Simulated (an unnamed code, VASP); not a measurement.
# Two plane-wave programs on SnSe2

```xyz
3
Lattice="3.8252 0.0000 0.0000 -1.9126 3.3127 0.0000 0.0000 0.0000 6.2271" Properties=species:S:1:pos:R:3 pbc="T T T"
Sn    0.0000    0.0000    0.0000
Se    0.0000    2.2085    1.5759
Se    1.9126    1.1042    4.6511
```

Alike in both runs: task single point; functional HSE06; k mesh 6 × 6 × 2; no spin polarisation.

```csv
,VASP,unnamed code
version,VASP 6.6.1,unnamed code
potentials or method,"VASP PAW PBE potentials, release 64 (Sn_d, Se)",plane waves
plane-wave cutoff (eV),520,420
occupations,"methfessel-paxton of order 1, width 0.001 eV","cold, width 0.001 eV"
valence electrons in the cell,26,46
```

The unnamed code gave:

| Item | Value |
| --- | --- |
| gap on the k mesh at the Fermi level (eV) | 1.41 |
| pressure (GPa) | 0.1 |
| traceless stress, the component that is largest in VASP (GPa) | -0.14 |
| rms of the force components (eV/Å) | 0.102 |

Question: Estimate VASP's values.

Answer: gap on the k mesh at the Fermi level (eV): 1.43; pressure (GPa): 0.0; traceless stress, the component that is largest in VASP (GPa): -0.17; rms of the force components (eV/Å): 0.109.

Atom by atom the forces differ by 0.007 eV/Å (rms over components). VASP's potentials hold 26 valence electrons a cell and the unnamed code's 46, so a difference there can come from the potentials and not from the codes. The unnamed code's warnings: stress exchange threshold loose, stress scf threshold loose.

The k mesh is coarse, so the values compare programs but aren't converged.

Cost of the runs:

- unnamed code: 16 s of wall time on 4 threads of an Arm Neoverse V1, started by `dft run input.yaml --threads 4 --pin off --max-ram 3686MiB --backend cpu --events-out ev --progress --plain --runs-dir out`.

Each time is that of a single run on a shared host, so it is rough. A time includes anything else that the run computed. The unnamed code was a development build.
